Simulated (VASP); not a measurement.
Wanted: the native input for a VASP 6.6.1 run.

* Task: relaxation of cell and atoms
* Functional: r2SCAN
* Dispersion: D4
* Potentials or basis: VASP PAW PBE potentials, release 64 (Cu)
* Cutoff: 660 eV
* k mesh: 14 × 14 × 14
* Occupations: methfessel-paxton, width 0.1 eV
* Spin: no spin polarisation
* Dipole correction: no
* Further INCAR settings: ALGO = Normal; EDIFF = 1e-07; IBRION = 2; EDIFFG = -0.005; NSW = 80; ISIF = 3

Cu:

```xyz
1
Lattice="0.0000 1.8075 1.8075 1.8075 0.0000 1.8075 1.8075 1.8075 0.0000" Properties=species:S:1:pos:R:3 pbc="T T T"
Cu    0.0000    0.0000    0.0000
```

The input as run:

POSCAR

```
Cu
1.0
    0.0000000000      1.8075000000      1.8075000000
    1.8075000000      0.0000000000      1.8075000000
    1.8075000000      1.8075000000      0.0000000000
Cu
1
Direct
    0.0000000000      0.0000000000      0.0000000000
```

INCAR.step1

```
PREC = Accurate ; ENCUT = 660
ISMEAR = 1 ; SIGMA = 0.1
LREAL = F ; LASPH = T
NELM = 120 ; GGA = PE
ALGO = Normal ; EDIFF = 1E-5
LWAVE = T ; LCHARG = F
GGA_COMPAT = F ; IBRION = 2
ISIF = 3 ; EDIFFG = -0.005
NELMIN = 4 ; NSW = 100
```

INCAR.step2

```
PREC = Accurate ; ENCUT = 660
EDIFF = 1E-7 ; ISMEAR = 1
SIGMA = 0.1 ; LREAL = F
LASPH = T ; NELM = 120
ALGO = Normal ; ISIF = 3
LWAVE = F ; LCHARG = F
METAGGA = R2SCAN ; LMIXTAU = T
IVDW = 13 ; VDW_S6 = 1.0
VDW_S8 = 0.6018749 ; VDW_A1 = 0.51559235
VDW_A2 = 5.77342911 ; IBRION = 2
NSW = 80 ; EDIFFG = -0.005
ISTART = 1 ; GGA_COMPAT = F
NELMIN = 4
```

KPOINTS

```
regular mesh
0
Gamma
  14 14 14
```

Potentials or basis: VASP PAW PBE potentials, release 64 (Cu).

Run with:

```console
$ cat potpaw_PBE.64/Cu/POTCAR > POTCAR
$ cp INCAR.step1 INCAR
$ mpirun -np 1 vasp_std > vasp.out
$ cp INCAR.step2 INCAR
$ mpirun -np 1 vasp_std > vasp.out
```

It gave:

```yaml
Relaxed_volume: 11.33 Å³/atom
Relaxed_cell: a = 2.521 Å, b = 2.521 Å, c = 2.521 Å, α = 60.00°, β = 60.00°, γ = 60.00°
Space_group_after_relaxing_to_0.1_Å: Fm-3m (No. 225)
Energy_gained_by_relaxing: 10.1 meV/atom
Ionic_steps: 3
Pressure_after_relaxing: 0.0 GPa
Band_gap_on_the_k_mesh: zero (an odd number of electrons rules out a gap without spin polarisation)
Dispersion_energy_per_atom: -0.200 eV
```

Caveat: the PAW data sets were made with another functional, which shifts forces and pressure a little.

It took 4 min on 1 thread of Intel Xeon 8259CL, on a shared host, peak memory 0.16 GiB.
